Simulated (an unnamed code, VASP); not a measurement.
NbC2: VASP beside the unnamed code

```
CELL_PARAMETERS angstrom
-2.69959 2.69959 2.94867
2.69959 -2.69959 2.94867
2.69959 2.69959 -2.94867
ATOMIC_POSITIONS crystal
Nb 0.50000 0.50000 0.00000
Nb 0.00000 0.00000 0.00000
C 0.00000 0.61760 0.61760
C 0.00000 0.38240 0.38240
C 0.38240 0.00000 0.38240
C 0.61760 0.00000 0.61760
```

Alike in both runs: functional PBE; k mesh 4 × 4 × 4; occupations gaussian, width 0.2 eV; no spin polarisation.

The unnamed code relaxed the structure, and its values are those at the end. VASP's run is a single point on that final structure, the one shown.

|  | VASP | unnamed code |
| --- | --- | --- |
| version | VASP 6.6.1 | unnamed code |
| potentials or method | VASP PAW PBE potentials, release 64 (Nb_sv, C_h) | scalar-relativistic, plane waves, PAW |
| plane-wave cutoff (eV) | 1300 | 420 |
| valence electrons in the cell | 42 | 42 |

|  | VASP | unnamed code | unnamed code less VASP |
| --- | --- | --- | --- |
| gap on the k mesh at the Fermi level (eV) | none | none | - |
| pressure (GPa) | -0.3 | 0.0 | +0.29 |
| rms of the force components (eV/Å) | 0.001 | 0.003 | +0.0024 |

A gap of «none» marks a metal or a gap that the smearing closes.

The k mesh is coarse, so the values compare programs but aren't converged.

Time and hardware:

- unnamed code: 21 s of wall time on 1 thread of an Intel Xeon 6975P-C (Granite Rapids), started by `dft run input.yaml --threads 1 --pin off --max-ram 2560MiB --backend cpu --events-out ev --progress --plain --runs-dir out`.

Each run was timed once on a host shared with other jobs, which can slow it. The unnamed code's time covers its whole relaxation, of 17 steps. The unnamed code was a development build.
